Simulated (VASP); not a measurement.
Write the native input for VASP 6.6.1 that does the following.

```
Task                   : single point
Functional             : PBE
Potentials or basis    : VASP PAW PBE potentials, release 64 (B, P)
Cutoff                 : 500 eV
k mesh                 : 10 × 10 × 10
Occupations            : gaussian, width 0.01 eV
Spin                   : no spin polarisation
Dipole correction      : no
Further INCAR settings : ALGO = Normal; EDIFF = 1e-06; NBANDS = 11
```

The structure of BP lies in POSCAR:

```
BP
1.0
    0.0000000000      2.2683154573      2.2683154573
    2.2683154573      0.0000000000      2.2683154573
    2.2683154573      2.2683154573      0.0000000000
B P
1 1
Direct
    0.0000000000      0.0000000000      0.0000000000
    0.2500000000      0.2500000000      0.2500000000
```

The input as run:

INCAR

```
PREC     = Accurate       # precision mode
ENCUT    = 500            # plane-wave cutoff, eV
EDIFF    = 1E-6           # SCF threshold, eV
ISMEAR   = 0              # smearing method
SIGMA    = 0.01           # smearing width, eV
LREAL    = F              # projectors in reciprocal space
LASPH    = T              # aspherical terms in the spheres
NELM     = 120            # most SCF steps
ALGO     = Normal         # electronic algorithm
ISIF     = 2              # what is computed and relaxed
LWAVE    = F              # write WAVECAR
LCHARG   = F              # write CHGCAR
GGA      = PE             # functional
NBANDS   = 11             # bands
GGA_COMPAT= F
```

KPOINTS

```
Automatic mesh
0
Gamma
  10 10 10
```

Potentials or basis: VASP PAW PBE potentials, release 64 (B, P).

Command:

```sh
$ cat potpaw_PBE.64/B/POTCAR potpaw_PBE.64/P/POTCAR > POTCAR
$ mpirun -np 1 vasp_std > vasp.out
```

Results of the run:

* Pressure: 1.0 GPa
* Band gap on the k mesh: 1.24 eV (least direct gap 3.40 eV)

Wall time 6.7 s on 1 thread of Intel Xeon 8481C, on a shared host, peak memory 0.13 GiB.
